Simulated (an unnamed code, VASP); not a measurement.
Two plane-wave programs on MgSe

```
Mg Se
1.0
     0.00000    2.73372    2.73372
     2.73372    0.00000    2.73372
     2.73372    2.73372    0.00000
Mg Se
1 1
Direct
  0.00000 0.00000 0.00000
  0.53658 0.53658 0.46342
```

Alike in both runs: task single point; functional PBE; k mesh 4 × 4 × 4; no spin polarisation.

|  | VASP | unnamed code |
| --- | --- | --- |
| version | VASP 6.6.1 | unnamed code |
| potentials or method | VASP PAW PBE potentials, release 64 (Mg, Se), cutoff 600 eV | scalar-relativistic, plane waves, PAW |
| occupations | methfessel-paxton of order 1, width 0.16 eV | cold, width 0.16 eV |
| valence electrons in the cell | 8 | 26 |

The unnamed code gave:

```
gap on the k mesh at the Fermi level (eV)                     : 1.80
least direct gap on the mesh (eV)                             : 2.53
pressure (GPa)                                                : 2.9
traceless stress, the component that is largest in VASP (GPa) : 2.61
rms of the force components (eV/Å)                            : 0.328
```

Which values does VASP return?

gap on the k mesh at the Fermi level (eV): 1.77; least direct gap on the mesh (eV): 2.52; pressure (GPa): 2.8; traceless stress, the component that is largest in VASP (GPa): 2.60; rms of the force components (eV/Å): 0.329.

Atom by atom the forces differ by 0.001 eV/Å (rms over components). VASP's potentials hold 8 valence electrons a cell and the unnamed code's 26, so a difference there can come from the potentials and not from the codes.

The k mesh is coarse, so the values compare programs but aren't converged.

Time and hardware:

|  | VASP | unnamed code |
| --- | --- | --- |
| wall time | not given | 2.3 s |
| run on | 1 core | 1 thread |
| processor | Intel Xeon Platinum 8375C (Ice Lake) | not recorded |
| launch command | `mpirun -np 1 vasp_std > vasp.out` | `dft run input.yaml --threads 1 --pin off --max-ram 1331MiB --backend cpu --events-out ev --progress --plain --runs-dir out` |

Each time is that of a single run on a shared host, so it is rough. A time includes anything else that the run computed. The unnamed code was a development build.
